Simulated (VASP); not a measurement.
# Ga in VASP: further runs

The runs below take Ga through single point, relaxation of the atoms, with PBEsol+D4, PBE0.

Everything below comes from runs of VASP 6.6.1. Logs are shortened: lines on timing, memory, paths and dates and some standing lists are left out, and cuts for length are marked.

**1. The cell of the first run**

The typed cell holds 1 atom: a = 2.973 Å, b = 3.075 Å, c = 3.049 Å, α = 125.95°, β = 125.24°, γ = 80.99°.

**2. Single point, PBEsol+D4, non-collinear spin, zero start, spin-orbit coupling (the cell strained at random)**

INCAR

```
PREC = Accurate
ENCUT = 520
EDIFF = 1E-7
ISMEAR = 0
SIGMA = 0.01
LREAL = False
LASPH = True
NELM = 150
ALGO = Normal
ISIF = 2
LWAVE = False
LCHARG = False
MAGMOM = 0 0 0
LORBIT = 11
LSORBIT = True
GGA_COMPAT = False
LORBMOM = True
GGA = PS
IVDW = 13
NBANDS = 24
KPAR = 4
```

KPOINTS

```
Automatic mesh
0
Gamma
  10 10 10
```

POSCAR

```
Ga
1.0
   -1.3779660000      1.3435750000      2.2661730000
    1.4059100000     -1.4272010000      2.3330020000
    1.3769490000      1.4261830000     -2.3162640000
Ga
1
Direct
   -0.0002540000      0.0579050000      0.0054290000
```

Potentials or basis: VASP PAW PBE potentials, release 64 (Ga_d).

Command:

```
> cat potpaw_PBE.64/Ga_d/POTCAR > POTCAR
> mpirun -np 4 vasp_ncl > vasp.out
```

OUTCAR:

```text
PREC = Accurate
   ENCUT = 520
   EDIFF = 1E-7
   ISMEAR = 0
   LREAL = False
   LASPH = True
   NELM = 150
   ISIF = 2
   LORBIT = 11
   LSORBIT = True
   GGA = PS
   IVDW = 13

 ion  position               nearest neighbor table
   1  1.000  0.058  0.005-

  LATTYP: Found a triclinic cell.
 ALAT       =     2.9731337245
 B/A-ratio  =     0.9360189552
 C/A-ratio  =     0.9317478975
 COS(alpha) =     0.0008416133
 COS(beta)  =     0.4382191548
 COS(gamma) =     0.4590450826

  Lattice vectors:

 A1 = (   1.3779660000,  -1.3435750000,  -2.2661730000)
 A2 = (   2.7828590000,  -0.0010180000,   0.0167380000)
 A3 = (   0.0010170000,  -2.7697580000,   0.0500910000)

Analysis of symmetry for initial positions (statically):
=====================================================================
 Subroutine PRICEL returns:
 Original cell was already a primitive cell.

 Routine SETGRP: Setting up the symmetry group for a
 triclinic supercell.

 Subroutine GETGRP returns: Found  2 space group operations
 (whereof  1 operations were pure point group operations)
 out of a pool of  2 trial point group operations.

The static configuration has the point symmetry C_1 .
 The point group associated with its full space group is S_2 .

Analysis of symmetry for dynamics (positions and initial velocities):
=====================================================================
 Subroutine PRICEL returns:
 Original cell was already a primitive cell.

 Routine SETGRP: Setting up the symmetry group for a
 triclinic supercell.

 Subroutine GETGRP returns: Found  2 space group operations
 (whereof  1 operations were pure point group operations)
 out of a pool of  2 trial point group operations.

The dynamic configuration has the point symmetry C_1 .
 The point group associated with its full space group is S_2 .

Analysis of structural, dynamic, and magnetic symmetry:
=====================================================================
 Subroutine PRICEL returns:
 Original cell was already a primitive cell.

 Routine SETGRP: Setting up the symmetry group for a
 triclinic supercell.

 Subroutine GETGRP returns: Found  2 space group operations
 (whereof  1 operations were pure point group operations)
 out of a pool of  2 trial point group operations.

The overall configuration has the point symmetry C_1 .
 The point group associated with its full space group is S_2 .

 Subroutine INISYM returns: Found  2 space group operations
 (whereof  1 operations are pure point group operations),
 and found     1 'primitive' translations

----------------------------------------------------------------------------------------

                                     Primitive cell

  volume of cell :      17.7184

  direct lattice vectors                    reciprocal lattice vectors
    -1.377966000  1.343575000  2.266173000    -0.001214190  0.365094338  0.224076124
     1.405910000 -1.427201000  2.333002000     0.358049020  0.004025670  0.215328038
     1.376949000  1.426183000 -2.316264000     0.359448454  0.361253651  0.004384649

  length of vectors
     2.973133724  3.075123405  3.048780972     0.428375372  0.417829475  0.509633807

  position of ions in fractional coordinates (direct lattice)
     0.999746000  0.057905000  0.005429000

  ion indices of the primitive-cell ions
   primitive index   ion index
                 1           1

----------------------------------------------------------------------------------------

 KPOINTS: Automatic mesh

Automatic generation of k-mesh.
 Grid dimensions read from file:
 generate k-points for:   10   10   10

 Generating k-lattice:

  Cartesian coordinates                     Fractional coordinates (reciprocal lattice)
    -0.000121419  0.036509434  0.022407612     0.100000000  0.000000000 -0.000000000
     0.035804902  0.000402567  0.021532804     0.000000000  0.100000000  0.000000000
     0.035944845  0.036125365  0.000438465     0.000000000  0.000000000  0.100000000
[... 57 lines left out ...]
   EDIFF  = 0.1E-06   stopping-criterion for ELM
   LREAL  =      F    real-space projection
   EDIFFG = 0.1E-05   stopping-criterion for IOM
   NSW    =      0    number of steps for IOM
   IBRION =     -1    ionic relax: 0-MD 1-quasi-New 2-CG
   NFREE  =      0    steps in history (QN), initial steepest desc. (CG)
   ISIF   =      2    stress and relaxation
   ISYM   =      2    0-nonsym 1-usesym 2-fastsym
   POTIM  = 0.5000    time-step for ionic-motion
   TEBEG  =    0.0;   TEEND  =   0.0 temperature during run
   PSTRESS=    0.0 pullay stress
   NELECT =      13.0000    total number of electrons
   NUPDOWN=      -1.0000    fix difference up-down
   EMIN   =  10.00;   EMAX   =-10.00  energy-range for DOS
   EFERMI =   0.00;   METHOD = LEGACY
   ISMEAR =     0;   SIGMA  =   0.01  broadening in eV -4-tet -1-fermi 0-gaus
   EFERMI_NEDOS =   21; number of points for ismear=-14 and -15
   IALGO  =     38    algorithm
   IMIX   =      4    mixing-type and parameters
     AMIX     =   0.40;   BMIX     =  1.00
     AMIX_MAG =   1.60;   BMIX_MAG =  1.00
  volume/ion in A,a.u.               =      17.72       119.57
  Fermi-wavevector in a.u.,A,eV,Ry     =   1.476549  2.790273 29.663381  2.180197
  Thomas-Fermi vector in A             =   2.591062
   LORBIT       =     11    0 simple, 1 ext, 2 COOP (PROOUT), +10 PAW based schemes
   GGA     = PS    functional components
   LHFCALC =     F    Hartree Fock is set to
   AEXX    =    0.0000 exact exchange contribution
   IVDW    =    13    specifies the selected vdW correction
   LEPSILON=     F    determine dielectric tensor
   LRPA    =     F    only Hartree local field effects (RPA)
 Gauss-broadening in eV      SIGMA  =   0.01
  energy-cutoff  :      520.00
  volume of cell :       17.72
 maximum number of plane-waves:       974
 NGX is ok and might be reduce to    24

 number of electron      13.0000000 magnetization       0.0000000      0.0000000      0.0000000

 number of electron      13.0000003 magnetization      -0.0000006     -0.0000001     -0.0000005

 number of electron      13.0000003 magnetization       0.0000013     -0.0000002      0.0000001

 number of electron      13.0000003 magnetization      -0.0000014      0.0000002     -0.0000002

 Free energy of the ion-electron system (eV)
  ---------------------------------------------------
  ext. energy  EPLUGINS =         0.00000000
  ---------------------------------------------------
  free energy    TOTEN  =        -3.33637218 eV

  energy without entropy =       -3.33635641  energy(sigma->0) =       -3.33636429

 E-fermi :   5.9445     XC(G=0): -11.4668

 val. band max:        5.9199724155   @ k =   0.3000  -0.4000   0.2000
 cond. band min:       5.9461956000   @ k =   0.3000   0.4000   0.2000
 fundamental gap:      0.0262231845
 Fermi energy:         5.9445151014

 k-point     1 :       0.0000    0.0000    0.0000
  band No.  band energies     occupation
      1      -9.1820      1.00000
      2      -9.1820      1.00000
      3      -9.1366      1.00000
      4      -9.1366      1.00000
      5      -8.7250      1.00000
      6      -8.7250      1.00000
[... 637 lines left out ...]
     23      23.4296      0.00000
     24      23.4296      0.00000

 [... further k-points ...]

------------------------ aborting loop because EDIFF is reached ----------------------------------------

  DFT-D4 for vdW energy calculation

  Edisp (eV):   -0.29576

  FORCE on cell =-STRESS in cart. coord.  units (eV):
  Direction    XX          YY          ZZ          XY          YZ          ZX
  --------------------------------------------------------------------------------------
  -------------------------------------------------------------------------------------
  Total      -0.04148    -0.32811    -0.41614    -0.02072    -0.18899    -0.04382
  in kB      -3.75092   -29.66939   -37.62952    -1.87333   -17.08908    -3.96259
  external pressure =      -23.68 kB  Pullay stress =        0.00 kB

 VOLUME and BASIS-vectors are now :
 -----------------------------------------------------------------------------
  energy-cutoff  :      520.00
  volume of cell :       17.72
      direct lattice vectors                 reciprocal lattice vectors
    -1.377966000  1.343575000  2.266173000    -0.001214190  0.365094338  0.224076124
     1.405910000 -1.427201000  2.333002000     0.358049020  0.004025670  0.215328038
     1.376949000  1.426183000 -2.316264000     0.359448454  0.361253651  0.004384649

 POSITION                                       TOTAL-FORCE (eV/Angst)
 -----------------------------------------------------------------------------------
     -1.28873      1.26833      2.38811         0.000000      0.000000      0.000000
 -----------------------------------------------------------------------------------
    total drift:                                0.000038      0.000005      0.000009

  FREE ENERGIE OF THE ION-ELECTRON SYSTEM (eV)
  ---------------------------------------------------
  free  energy   TOTEN  =        -3.6321338921 eV

  energy  without entropy=       -3.6321181204  energy(sigma->0) =       -3.63212601

 orbital moment (x)

 # of ion     p       d       tot
 ----------------------------------------
  1        -0.000   0.000   0.000
 ----------------------------------------
           -0.000   0.000   0.000

 orbital moment (y)

 # of ion     p       d       tot
 ----------------------------------------
  1        -0.000   0.000  -0.000
 ----------------------------------------
           -0.000   0.000  -0.000

 orbital moment (z)

 # of ion     p       d       tot
 ----------------------------------------
  1        -0.000   0.000   0.000
 ----------------------------------------
           -0.000   0.000   0.000

 Spin-Orbit-Coupling matrix elements

 Ion:    1  E_soc:     -0.0108426
 l=   1
     0.0000000    -0.0009667    -0.0009817
    -0.0009667     0.0000000    -0.0009839
    -0.0009817    -0.0009839     0.0000000
 l=   2
     0.0000000    -0.0001677     0.0000000    -0.0001675    -0.0006697
    -0.0001677     0.0000000    -0.0004968    -0.0001655    -0.0001630
     0.0000000    -0.0004968     0.0000000    -0.0004963     0.0000000
    -0.0001675    -0.0001655    -0.0004963     0.0000000    -0.0001624
    -0.0006697    -0.0001630     0.0000000    -0.0001624     0.0000000
 l=   3
     0.0000000     0.0000000     0.0000000     0.0000000     0.0000000     0.0000000     0.0000000
     0.0000000     0.0000000     0.0000000     0.0000000     0.0000000     0.0000000     0.0000000
     0.0000000     0.0000000     0.0000000     0.0000000     0.0000000     0.0000000     0.0000000
     0.0000000     0.0000000     0.0000000     0.0000000     0.0000000     0.0000000     0.0000000
     0.0000000     0.0000000     0.0000000     0.0000000     0.0000000     0.0000000     0.0000000
     0.0000000     0.0000000     0.0000000     0.0000000     0.0000000     0.0000000     0.0000000
     0.0000000     0.0000000     0.0000000     0.0000000     0.0000000     0.0000000     0.0000000

 total charge

# of ion       s       p       d       tot
------------------------------------------
    1        1.018   0.582   9.965  11.566

 magnetization (x)

# of ion       s       p       d       tot
------------------------------------------
    1        0.000   0.000   0.000   0.000

 magnetization (y)

# of ion       s       p       d       tot
------------------------------------------
    1        0.000  -0.000   0.000  -0.000

 magnetization (z)

# of ion       s       p       d       tot
------------------------------------------
    1        0.000  -0.000   0.000   0.000
```

Run time: 1.8 min. Hardware: 4 MPI ranks of Intel Xeon Platinum 8259CL at 2.50GHz (Skylake/Cascade Lake), shared host; peak memory 0.41 GiB.

What came out:

```yaml
Free_energy: -3.6321 eV
Pressure: -2.4 GPa
Net_moment: 0.00 μB per cell
Valence_electrons_inside_the_program's_atomic_spheres: Ga 11.57
Dispersion_energy_per_atom: -0.296 eV
```

Moments on the atoms (μB; x, y, z):
```
Ga  0.00 0.00 0.00
```

Caveat: the cell differs from its parent crystal (the cell strained at random); the PAW data sets were made with another functional, which shifts forces and pressure a little.

**3. Relaxation of the atoms, PBEsol+D4, non-collinear spin, zero start, spin-orbit coupling (the cell strained at random)**

INCAR

```
PREC = Accurate ; ENCUT = 520
EDIFF = 1E-7 ; ISMEAR = 0
SIGMA = 0.01 ; LREAL = F
LASPH = T ; NELM = 150
ALGO = Normal ; ISIF = 2
LWAVE = F ; LCHARG = F
MAGMOM = 0 0 0 ; LORBIT = 11
LSORBIT = T ; GGA_COMPAT = F
LORBMOM = T ; GGA = PS
IVDW = 13 ; IBRION = 2
NSW = 80 ; EDIFFG = -0.01
KPAR = 4
```

KPOINTS

```
regular mesh
0
Gamma
  10 10 10
```

POSCAR is that of step 2.

Potentials or basis: VASP PAW PBE potentials, release 64 (Ga_d).

Command:

```
> cat potpaw_PBE.64/Ga_d/POTCAR > POTCAR
> mpirun -np 4 vasp_ncl > vasp.out
```

Run time: 91 s. Hardware: 4 MPI ranks of Intel Xeon Platinum 8259CL at 2.50GHz (Skylake/Cascade Lake), shared host; peak memory 0.38 GiB.

It converged, with:

| Item | Value |
| --- | --- |
| Free energy | -3.6321 eV |
| Pressure after relaxing | -2.4 GPa |
| Net moment | 0.00 μB per cell |
| Valence electrons inside the program's atomic spheres | Ga 11.57 |
| Dispersion energy per atom | -0.296 eV |

Stress tensor (GPa, compression positive):
```
-0.37 -0.19 -0.40
-0.19 -2.96 -1.71
-0.40 -1.71 -3.76
```

Final structure:
```cif
data_structure
_symmetry_space_group_name_H-M 'P 1'
_symmetry_Int_Tables_number 1
_cell_length_a 2.9731
_cell_length_b 3.0751
_cell_length_c 3.0488
_cell_angle_alpha 125.945
_cell_angle_beta 125.240
_cell_angle_gamma 80.988
_cell_volume 17.72
loop_
_atom_site_label
_atom_site_type_symbol
_atom_site_fract_x
_atom_site_fract_y
_atom_site_fract_z
_atom_site_occupancy
Ga1 Ga 0.99975 0.05791 0.00543 1
```

Moments on the atoms (μB; x, y, z):
```
Ga  0.00 0.00 0.00
```

Caveat: the cell differs from its parent crystal (the cell strained at random); the PAW data sets were made with another functional, which shifts forces and pressure a little.

**4. Single point, PBE0**

POSCAR

```
Ga
1.0
   -1.3843987196      1.3843987196      2.3112238365
    1.3843987196     -1.3843987196      2.3112238365
    1.3843987196      1.3843987196     -2.3112238365
Ga
1
Direct
    0.0000000000      0.0000000000      0.0000000000
```

INCAR.step1

```
SYSTEM = Ga
PREC = Accurate ; ENCUT = 520
EDIFF = 1E-5 ; ISMEAR = -1
SIGMA = 0.05 ; LREAL = .FALSE.
LASPH = .TRUE. ; NELM = 100
ALGO = Normal ; ISIF = 2
LWAVE = .TRUE. ; NBANDS = 12
GGA = PE
```

INCAR.step2

```
SYSTEM = Ga
PREC = Accurate ; ENCUT = 520
EDIFF = 1E-6 ; ISMEAR = -1
SIGMA = 0.05 ; LREAL = .FALSE.
LASPH = .TRUE. ; NELM = 100
ALGO = Normal ; ISIF = 2
LWAVE = .FALSE. ; LCHARG = .TRUE.
GGA = PE ; LHFCALC = .TRUE.
AEXX = 0.25 ; PRECFOCK = Normal
LELF = .TRUE. ; LVHAR = .TRUE.
NBANDS = 12 ; ISTART = 1
```

KPOINTS

```
regular mesh
0
G
  7 7 7
  0 0 0
```

Command:

```
> cat potpaw_PBE.64/Ga_d/POTCAR > POTCAR
> cp INCAR.step1 INCAR
> mpirun -np 1 vasp_std > vasp.out
> cp INCAR.step2 INCAR
> mpirun -np 1 vasp_std > vasp.out
```

Wall time 1.6 h (1 thread of Intel Xeon 8259CL, shared host); peak memory 0.16 GiB.

Results (log left out):

- Free energy: -3.5554 eV
- Pressure: 2.4 GPa
- Band gap on the k mesh: zero (an odd number of electrons rules out a gap without spin polarisation)

Stress tensor (GPa, compression positive):
```
 5.53  0.00  0.00
 0.00  5.53  0.00
 0.00  0.00 -3.85
```

Levels at points of the mesh, in eV from the Fermi level:
```tsv
k point	band 4	band 5	band 6	band 7	band 8	band 9
(0.00, 0.00, 0.00)	-18.32	-18.15	-13.57	14.25	14.49	14.49
```

Caveat: the k points lie up to 0.38 Å⁻¹ apart, too coarse for converged energies and pressures of a metal; the PAW data sets were made with another functional, which shifts forces and pressure a little.

**5. Summary**

| task | level | spin | cell | k mesh | smearing | grid for exact exchange (PRECFOCK) | share of exact exchange | pressure (GPa) | moment (μB) |
| --- | --- | --- | --- | --- | --- | --- | --- | --- | --- |
| single point | PBEsol+D4 | non-collinear, zero start, SOC | a = 2.973, b = 3.075, c = 3.049 Å, angles 125.9, 125.2, 81.0°, 1 atom | 10 × 10 × 10 | gaussian 0.01 eV | - | - | -2.4 | 0.00 |
| relaxation of the atoms | PBEsol+D4 | non-collinear, zero start, SOC | atoms relaxed from a = 2.973, b = 3.075, c = 3.049 Å, angles 125.9, 125.2, 81.0°, 1 atom | 10 × 10 × 10 | gaussian 0.01 eV | - | - | -2.4 | 0.00 |
| single point | PBE0 | off | a = 3.029 Å, angles 125.6, 125.6, 80.5°, 1 atom | 7 × 7 × 7 | fermi-dirac 0.05 eV | Normal | 0.25 | 2.4 | - |

Alike in all rows: potentials or basis VASP PAW PBE potentials, release 64 (Ga_d); cutoff (eV) 520.

Caveats: some runs use coarse meshes; the PAW data sets were made with another functional, which shifts forces and pressure a little.

Absolute energies hang on the potentials; compare differences alone.

The gap in the log of VASP goes by the Fermi energy; the results here count the filled bands.